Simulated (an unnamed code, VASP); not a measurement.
# Two plane-wave programs on LaPPd3

```
La Pd P
1.0
    -4.51585    4.51585    4.51585
     4.51585   -4.51585    4.51585
     4.51585    4.51585   -4.51585
La Pd P
4 12 4
Direct
  0.00000 0.00000 0.00000
  0.00000 0.50000 0.50000
  0.50000 0.00000 0.50000
  0.50000 0.50000 0.00000
  0.31660 0.31660 0.53880
  0.68340 0.22220 0.00000
  0.77780 0.77780 0.46120
  0.22220 0.68340 0.00000
  0.53880 0.31660 0.31660
  0.00000 0.68340 0.22220
  0.46120 0.77780 0.77780
  0.00000 0.22220 0.68340
  0.31660 0.53880 0.31660
  0.22220 0.00000 0.68340
  0.77780 0.46120 0.77780
  0.68340 0.00000 0.22220
  0.61300 0.61300 0.61300
  0.38700 0.00000 0.00000
  0.00000 0.00000 0.38700
  0.00000 0.38700 0.00000
```

Alike in both runs: task relaxation of cell and atoms; functional PBE; k mesh 6 × 6 × 6; occupations gaussian, width 0.1 eV; no spin polarisation.

|  | VASP | unnamed code |
| --- | --- | --- |
| version | VASP 6.6.1 | unnamed code |
| potentials or method | VASP PAW PBE potentials, release 64 (La, Pd, P) | scalar-relativistic, plane waves, PAW |
| plane-wave cutoff (eV) | 600 | 420 |
| valence electrons in the cell | 184 | 280 |

The unnamed code gave:

* gap on the k mesh at the Fermi level, each at its own relaxed structure (eV): none
* relaxed volume (Å³/atom): 18.93
* relaxed length of the cell vector where the two differ most in proportion (Å): 7.893

Q: What did VASP give for the same quantities?

A: gap on the k mesh at the Fermi level, each at its own relaxed structure (eV): none; relaxed volume (Å³/atom): 18.90; relaxed length of the cell vector where the two differ most in proportion (Å): 7.889.

A gap of «none» marks a metal or a gap that the smearing closes. VASP's potentials hold 184 valence electrons a cell and the unnamed code's 280, so a difference there can come from the potentials and not from the codes.

Neither program's run includes spin-orbit coupling.

Cost of the runs:

- unnamed code: 210 s of wall time on 8 threads of an Intel Xeon at 2.5 GHz (Skylake/Cascade Lake), started by `dft run input.yaml --threads 8 --pin off --max-ram 22528MiB --backend cpu --events-out ev --progress --plain --runs-dir out`.

Each time is that of a single run on a host shared with other jobs, which can slow it. The unnamed code's time covers its whole relaxation, of 7 steps. The unnamed code was a development build. These times show the scale of the cost.
